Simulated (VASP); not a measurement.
# AlOs (R3m) in VASP: single point with LDA

Aim: the single point of AlOs with LDA.

Program: VASP 6.6.1. These are calculated values, not measurements. Logs are shortened: lines on timing, memory, paths and dates and some standing lists are left out, and cuts for length are marked.

## 1. The cell of the first run

It takes space group R3m (No. 160, trigonal). The conventional cell has a = 4.240 Å, b = 4.240 Å, c = 5.193 Å, α = 90.00°, β = 90.00°, γ = 120.00°. Al (site symmetry 3m) has 4 Os at 1.82 to 2.45 Å within 2.5 Å. Within 2.5 Å of Os (site symmetry 3m) lie 4 Al at 1.82 to 2.45 Å.

## 2. Single point, LDA (shortest bond scaled by 0.7)

The input, INCAR:

```
SYSTEM = AlOs
ALGO = Normal ; EDIFF = 1E-6
ENCUT = 560 ; GGA_COMPAT = .FALSE.
ISIF = 2 ; ISMEAR = -1
LASPH = .TRUE. ; LCHARG = .FALSE.
LREAL = .FALSE. ; LWAVE = .FALSE.
NBANDS = 16 ; NELM = 120
PREC = Accurate ; SIGMA = 0.05
```

The input, KPOINTS:

```
k-points
0
G
  10 10 10
  0 0 0
```

The input, POSCAR:

```
AlOs
1.0
    2.9979119800      0.0000000000      0.0000000000
    0.0000000000      2.9979119800      0.0000000000
    0.0000000000      0.0000000000      2.9979119800
Al Os
1 1
Direct
   -0.0750000000     -0.0750000000     -0.0750000000
    0.5750000000      0.5750000000      0.5750000000
```

Potentials or basis: VASP PAW LDA potentials, release 64 (Al, Os_sv_GW).

Launch:

```console
$ cat potpaw_LDA.64/Al/POTCAR potpaw_LDA.64/Os_sv_GW/POTCAR > POTCAR
$ mpirun -np 1 vasp_std > vasp.out
```

OUTCAR:

```text
SYSTEM = AlOs
   EDIFF = 1E-6
   ENCUT = 560
   ISIF = 2
   ISMEAR = -1
   LASPH = .TRUE.
   LREAL = .FALSE.
   NELM = 120
   PREC = Accurate

 ion  position               nearest neighbor table
   1  0.925  0.925  0.925-   2 1.82   2 2.45   2 2.45   2 2.45   2 2.95   2 2.95   2 2.95
   2  0.575  0.575  0.575-   1 1.82   1 2.45   1 2.45   1 2.45   1 2.95   1 2.95   1 2.95

  LATTYP: Found a simple cubic cell.
 ALAT       =     2.9979119800

  Lattice vectors:

 A1 = (   2.9979119800,   0.0000000000,   0.0000000000)
 A2 = (   0.0000000000,   2.9979119800,   0.0000000000)
 A3 = (   0.0000000000,   0.0000000000,   2.9979119800)

Analysis of symmetry for initial positions (statically):
=====================================================================
 Subroutine PRICEL returns:
 Original cell was already a primitive cell.

 Routine SETGRP: Setting up the symmetry group for a
 simple cubic supercell.

 Subroutine GETGRP returns: Found  6 space group operations
 (whereof  6 operations were pure point group operations)
 out of a pool of 48 trial point group operations.

The static configuration has the point symmetry C_3v.

Analysis of symmetry for dynamics (positions and initial velocities):
=====================================================================
 Subroutine PRICEL returns:
 Original cell was already a primitive cell.

 Routine SETGRP: Setting up the symmetry group for a
 simple cubic supercell.

 Subroutine GETGRP returns: Found  6 space group operations
 (whereof  6 operations were pure point group operations)
 out of a pool of 48 trial point group operations.

The dynamic configuration has the point symmetry C_3v.

 Subroutine INISYM returns: Found  6 space group operations
 (whereof  6 operations are pure point group operations),
 and found     1 'primitive' translations

----------------------------------------------------------------------------------------

                                     Primitive cell

  volume of cell :      26.9437

  direct lattice vectors                    reciprocal lattice vectors
     2.997911980  0.000000000  0.000000000     0.333565497  0.000000000  0.000000000
     0.000000000  2.997911980  0.000000000     0.000000000  0.333565497  0.000000000
     0.000000000  0.000000000  2.997911980     0.000000000  0.000000000  0.333565497

  length of vectors
     2.997911980  2.997911980  2.997911980     0.333565497  0.333565497  0.333565497

  position of ions in fractional coordinates (direct lattice)
     0.925000000  0.925000000  0.925000000
     0.575000000  0.575000000  0.575000000

  ion indices of the primitive-cell ions
[... 70 lines left out ...]
   LNONCOLLINEAR =      F non collinear calculations
   LSORBIT =      F    spin-orbit coupling
   LASPH  =      T    aspherical Exc in radial PAW
   ENCUT  =  560.0 eV  41.16 Ry    6.42 a.u.   5.78  5.78  5.78*2*pi/ulx,y,z
   NELM   =    120;   NELMIN=  2; NELMDL= -5     # of ELM steps
   EDIFF  = 0.1E-05   stopping-criterion for ELM
   LREAL  =      F    real-space projection
   EDIFFG = 0.1E-04   stopping-criterion for IOM
   NSW    =      0    number of steps for IOM
   IBRION =     -1    ionic relax: 0-MD 1-quasi-New 2-CG
   NFREE  =      0    steps in history (QN), initial steepest desc. (CG)
   ISIF   =      2    stress and relaxation
   ISYM   =      2    0-nonsym 1-usesym 2-fastsym
   POTIM  = 0.5000    time-step for ionic-motion
   TEBEG  =    0.0;   TEEND  =   0.0 temperature during run
   PSTRESS=    0.0 pullay stress
   NELECT =      19.0000    total number of electrons
   NUPDOWN=      -1.0000    fix difference up-down
   EMIN   =  10.00;   EMAX   =-10.00  energy-range for DOS
   EFERMI =   0.00;   METHOD = LEGACY
   ISMEAR =    -1;   SIGMA  =   0.05  broadening in eV -4-tet -1-fermi 0-gaus
   EFERMI_NEDOS =   21; number of points for ismear=-14 and -15
   IALGO  =     38    algorithm
   IMIX   =      4    mixing-type and parameters
     AMIX     =   0.40;   BMIX     =  1.00
     AMIX_MAG =   1.60;   BMIX_MAG =  1.00
  volume/ion in A,a.u.               =      13.47        90.91
  Fermi-wavevector in a.u.,A,eV,Ry     =   1.457160  2.753633 28.889446  2.123314
  Thomas-Fermi vector in A             =   2.573994
   LORBIT       =      0    0 simple, 1 ext, 2 COOP (PROOUT), +10 PAW based schemes
   GGA     = CA    functional components
   LHFCALC =     F    Hartree Fock is set to
   AEXX    =    0.0000 exact exchange contribution
   IVDW    =     0    specifies the selected vdW correction
   LEPSILON=     F    determine dielectric tensor
   LRPA    =     F    only Hartree local field effects (RPA)
 non-spin polarized calculation
  energy-cutoff  :      560.00
  volume of cell :       26.94
 maximum number of plane-waves:       840
   NGX = 11   NGY = 11   NGZ = 11

 number of electron      18.9999997 magnetization

 Free energy of the ion-electron system (eV)
  ---------------------------------------------------
  ext. energy  EPLUGINS =         0.00000000
  ---------------------------------------------------
  free energy    TOTEN  =       -13.80113497 eV

  energy without entropy =      -13.78744280  energy(sigma->0) =      -13.79428889

 E-fermi :  10.7396     XC(G=0): -12.9178

 val. band max:       10.7143131180   @ k =  -0.4000   0.1000   0.1000
 cond. band min:      10.7590352297   @ k =   0.5000   0.2000   0.2000
 fundamental gap:      0.0447221117
 Fermi energy:        10.7396163867

 k-point     1 :       0.0000    0.0000    0.0000
  band No.  band energies     occupation
      1     -73.8435      2.00000
      2     -33.8164      2.00000
      3     -33.4602      2.00000
      4     -33.4602      2.00000
      5       0.3403      2.00000
      6       6.0150      2.00000
[... 433 lines left out ...]
      3     -33.5979      2.00000
      4     -33.4759      2.00000
      5       3.5150      2.00000
      6       5.9958      2.00000
[... 8 lines left out ...]
     15      24.1668      0.00000
     16      25.9276      0.00000

 [... further k-points ...]
[... 5 lines left out ...]
  --------------------------------------------------------------------------------------
  -------------------------------------------------------------------------------------
  Total       11.0499129     11.0499129     11.0499129     10.6898909     10.6898909     10.6898909
  in kB      657.0717630    657.0717630    657.0717630    635.6634228    635.6634228    635.6634228
  external PRESSURE =     657.0717630 kB  Pullay stress =       0.0000000 kB

 VOLUME and BASIS-vectors are now :
 -----------------------------------------------------------------------------
  energy-cutoff  :      560.00
  volume of cell :       26.94
      direct lattice vectors                 reciprocal lattice vectors
     2.997911980  0.000000000  0.000000000     0.333565497  0.000000000  0.000000000
     0.000000000  2.997911980  0.000000000     0.000000000  0.333565497  0.000000000
     0.000000000  0.000000000  2.997911980     0.000000000  0.000000000  0.333565497

 POSITION                                       TOTAL-FORCE (eV/Angst)
 -----------------------------------------------------------------------------------
      2.77307      2.77307      2.77307        11.795367     11.795367     11.795367
      1.72380      1.72380      1.72380       -11.795367    -11.795367    -11.795367
 -----------------------------------------------------------------------------------
    total drift:                                0.000445      0.000445      0.000446

  FREE ENERGIE OF THE ION-ELECTRON SYSTEM (eV)
  ---------------------------------------------------
  free  energy   TOTEN  =       -13.8011349739 eV

  energy  without entropy=      -13.7874428000  energy(sigma->0) =      -13.79428889
```

OSZICAR:

```text
N       E                     dE             d eps       ncg     rms          rms(c)
DAV:   1     0.148657574832E+03    0.14866E+03   -0.12453E+04  3928   0.118E+03
DAV:   2    -0.108205725898E+02   -0.15948E+03   -0.15543E+03  5088   0.347E+02
DAV:   3    -0.152852251544E+02   -0.44647E+01   -0.44572E+01  4216   0.577E+01
DAV:   4    -0.153044019941E+02   -0.19177E-01   -0.19175E-01  4904   0.427E+00
DAV:   5    -0.153044951399E+02   -0.93146E-04   -0.93146E-04  4320   0.270E-01    0.753E+01
DAV:   6    -0.138875074434E+02    0.14170E+01   -0.41990E+00  3768   0.151E+01    0.386E+01
DAV:   7    -0.138071648587E+02    0.80343E-01   -0.28203E-01  4480   0.462E+00    0.139E+01
DAV:   8    -0.138040474265E+02    0.31174E-02   -0.17946E-02  4528   0.116E+00    0.769E-01
DAV:   9    -0.138011476481E+02    0.28998E-02   -0.87740E-03  3960   0.768E-01    0.330E-01
DAV:  10    -0.138011436720E+02    0.39761E-05   -0.29433E-04  4464   0.156E-01    0.132E-01
DAV:  11    -0.138011349315E+02    0.87405E-05   -0.24499E-05  4368   0.567E-02    0.191E-02
DAV:  12    -0.138011349739E+02   -0.42407E-07   -0.12129E-06  3304   0.112E-02
   1 F= -.13801135E+02 E0= -.13794289E+02  d E =-.136922E-01
```

stdout:

```text
POSCAR found type information on POSCAR AlOs
 POSCAR found :  2 types and       2 ions
 scaLAPACK will be used
 LDA part: xc-table for (Slater(with rela. corr.)+CA(PZ))
 , standard interpolation
 POSCAR, INCAR and KPOINTS ok, starting setup
 FFT: planning ... GRIDC
 FFT: planning ... GRID_SOFT
 FFT: planning ... GRID
 WAVECAR not read
 entering main loop
```

Wall time 60 s (1 thread of Intel Xeon Platinum 8259CL at 2.50GHz (Skylake/Cascade Lake), shared host); peak memory 0.18 GiB.

Results:

```
Free energy            : -13.8011 eV
Pressure               : 65.7 GPa
Largest force          : 20.430 eV/Å
Band gap on the k mesh : zero (an odd number of electrons rules out a gap without spin polarisation)
```

Forces in eV/Å, atoms in the order of the input:
```
Al   11.795  11.795  11.795
Os  -11.795 -11.795 -11.795
```

Caveat: the cell differs from its parent crystal (shortest bond scaled by 0.7); atoms lie so close that the PAW spheres overlap strongly, which falsifies energies and pressures; the cell stands under pressure; spin-orbit coupling is left out, which moves the levels of the heavy elements; forces of over 1 eV/Å act on the atoms, so gaps and moduli don't describe the material at rest.

The gap in the log of VASP goes by the Fermi energy; the results here count the filled bands.